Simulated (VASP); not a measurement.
Input of a VASP 6.6.1 run:

INCAR

```
PREC     = Accurate       # precision mode
ENCUT    = 520            # plane-wave cutoff, eV
EDIFF    = 1E-6           # SCF threshold, eV
ISMEAR   = -1             # smearing method
SIGMA    = 0.05           # smearing width, eV
LREAL    = F              # projectors in reciprocal space
LASPH    = T              # aspherical terms in the spheres
NELM     = 80             # most SCF steps
ALGO     = Normal         # electronic algorithm
ISIF     = 2              # what is computed and relaxed
LWAVE    = F              # write WAVECAR
LCHARG   = T              # write CHGCAR
GGA      = PE             # functional
LELF     = T              # ELF
LVHAR    = T            
NBANDS   = 11             # bands
```

File KPOINTS:

```
regular mesh
0
Gamma
  16 16 16
```

The input POSCAR:

```
MgO
1.0
    0.0000000000      2.1269184940      2.1269184940
    2.1269184940      0.0000000000      2.1269184940
    2.1269184940      2.1269184940      0.0000000000
Mg O
1 1
Direct
    0.0000000000      0.0000000000      0.0000000000
    0.5000000000      0.5000000000      0.5000000000
```

Potentials or basis: VASP PAW PBE potentials, release 64 (Mg, O).

Run with:

```bash
$ cat potpaw_PBE.64/Mg/POTCAR potpaw_PBE.64/O/POTCAR > POTCAR
$ mpirun -np 1 vasp_std > vasp.out
```

Task: What does it give for the band gap on the k mesh?

Result: 4.44 eV, direct.

Task: Predict the pressure.

Result: -0.8 GPa.

A k mesh can miss the band edges. Expect the measured gap to be larger: semilocal functionals such as PBE lack the derivative discontinuity.

The PBE single point behind this (2 atoms in its input) took 16 s on one MPI rank of Intel Xeon 6975P-C. The host was shared, so the time is rough.
